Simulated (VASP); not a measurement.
InPd, 2 atoms in the cell. The structure is tetragonal, space group P4/mmm (No. 123). The conventional cell has a = 3.435 Å, b = 3.435 Å, c = 3.272 Å, α = 90.00°, β = 90.00°, γ = 90.00°. Within 3.9 Å of In (site symmetry 4/mmm) lie 8 Pd at 2.93 Å and 6 In at 3.27 to 3.44 Å. Within 3.9 Å of Pd (site symmetry 4/mmm) lie 8 In at 2.93 Å and 6 Pd at 3.27 to 3.44 Å.  This cell differs from its parent crystal: strain +0.050 along x and y, +0.000 along z.

* Program: VASP 6.6.1
* Task: single point
* Functional: PBEsol
* Potentials or basis: VASP PAW PBE potentials, release 64 (In_d, Pd)
* Cutoff: 500 eV
* k mesh: 14 × 14 × 14
* Occupations: gaussian, width 0.15 eV
* Spin: no spin polarisation
* Dipole correction: no
* Further INCAR settings: ALGO = Normal; EDIFF = 1e-06; NBANDS = 18

Potentials or basis: VASP PAW PBE potentials, release 64 (In_d, Pd).

The run is started by

```sh
$ cat potpaw_PBE.64/In_d/POTCAR potpaw_PBE.64/Pd/POTCAR > POTCAR
$ mpirun -np 1 vasp_std > vasp.out
```

Hardware: 1 thread of Intel Xeon 8481C, with other jobs on the host.

Problem. How long does it take, and how much memory?

Solution. It took 100 s on 1 thread of Intel Xeon 8481C, with other jobs on the host, peak memory 0.31 GiB. Counts: scf iterations 12, k points 288.
